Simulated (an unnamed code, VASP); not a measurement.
**One calculation of Mo3P4, two programs**

```
CELL_PARAMETERS angstrom
3.45388 1.99410 2.82278
-3.45388 1.99410 2.82278
0.00000 -3.98819 2.82278
ATOMIC_POSITIONS crystal
Mo 0.00000 0.00000 0.50000
Mo 0.50000 0.00000 0.00000
Mo 0.00000 0.50000 0.00000
P 0.00000 0.00000 0.00000
P 0.50000 0.50000 0.00000
P 0.00000 0.50000 0.50000
P 0.50000 0.00000 0.50000
```

Alike in both runs: functional PBE; k mesh 12 × 12 × 12; occupations gaussian, width 0.1 eV; no spin polarisation.

The unnamed code relaxed the structure, and its values are those at the end. VASP's run is a single point on that final structure, the one shown.

|  | VASP | unnamed code |
| --- | --- | --- |
| version | VASP 6.6.1 | unnamed code |
| potentials or method | VASP PAW PBE potentials, release 64 (Mo_sv, P) | scalar-relativistic, plane waves, PAW |
| plane-wave cutoff (eV) | 520 | 420 |
| valence electrons in the cell | 62 | 62 |

|  | VASP | unnamed code | unnamed code less VASP |
| --- | --- | --- | --- |
| gap on the k mesh at the Fermi level (eV) | none | none | - |
| pressure (GPa) | 0.0 | 0.0 | -0.05 |

A gap of «none» marks a metal or a gap that the smearing closes. With one functional, cell and mesh, what is left measures potentials, basis and numerics.

Time and hardware:

|  | unnamed code | VASP |
| --- | --- | --- |
| wall time | 225 s | not given |
| run on | 1 thread | 1 core |
| processor | Intel Xeon Platinum 8488C (Sapphire Rapids) | Intel Xeon 6975P-C (Granite Rapids) |
| launch command | `dft run input.yaml --threads 1 --pin off --max-ram 2560MiB --backend cpu --events-out ev --progress --plain --runs-dir out` | `mpirun -np 1 vasp_std > vasp.out` |

Each time is that of a single run on a host shared with other jobs, which can slow it. The unnamed code's time covers its whole relaxation, of 5 steps. The unnamed code was a development build.
